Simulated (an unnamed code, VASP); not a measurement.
## Te6Mo3H in VASP and in the unnamed code

```
CELL_PARAMETERS angstrom
3.43343 0.00000 0.00000
-1.71672 2.97344 0.00000
0.00000 0.00000 20.77043
ATOMIC_POSITIONS crystal
Te 0.00000 0.00000 0.91258
Te 0.33333 0.66667 0.59178
Te 0.33333 0.66667 0.23331
Te 0.33333 0.66667 0.76669
Te 0.33333 0.66667 0.40822
Te 0.00000 0.00000 0.08742
Mo 0.00000 0.00000 0.67915
Mo 0.00000 0.00000 0.32085
Mo 0.33333 0.66667 0.00000
H 0.57269 0.34885 0.87734
```

Alike in both runs: task single point; functional PBEsol; dispersion D3(BJ); k mesh 9 × 9 × 2; occupations gaussian, width 0.05 eV; no spin polarisation.

```csv
,VASP,unnamed code
version,VASP 6.6.1,unnamed code
potentials or method,"VASP PAW PBE potentials, release 64 (Te, Mo_sv, H)","scalar-relativistic, plane waves, PAW"
plane-wave cutoff (eV),400,420
valence electrons in the cell,79,139
```

The unnamed code gave:

```
gap on the k mesh at the Fermi level (eV)                     : none
pressure (GPa)                                                : 1.0
traceless stress, the component that is largest in VASP (GPa) : 1.37
rms of the force components (eV/Å)                            : 0.275
```

Which values does VASP return?

gap on the k mesh at the Fermi level (eV): none; pressure (GPa): 0.9; traceless stress, the component that is largest in VASP (GPa): 1.42; rms of the force components (eV/Å): 0.276.

VASP's potentials were made for PBE, not for PBEsol, and the unnamed code warns of the same on its side. Atom by atom the forces differ by 0.015 eV/Å (rms over components). A gap of «none» marks a metal or a gap that the smearing closes. VASP's potentials hold 79 valence electrons a cell and the unnamed code's 139, so a difference there can come from the potentials and not from the codes.

Neither program's run includes spin-orbit coupling.

Run times:

|  | VASP | unnamed code |
| --- | --- | --- |
| wall time | not given | 71 s |
| run on | 1 core | 4 threads |
| processor | AMD EPYC 9R45 (Zen 5) | Arm Neoverse V2 |
| launch command | `mpirun -np 1 vasp_std > vasp.out` | `dft run input.yaml --threads 4 --pin off --max-ram 8192MiB --backend cpu --events-out ev --progress --plain --runs-dir out` |

Each time is that of a single run on a shared host, so it is rough. A run may also have computed things that aren't shown. The unnamed code was a development build. These times show the scale of the cost.
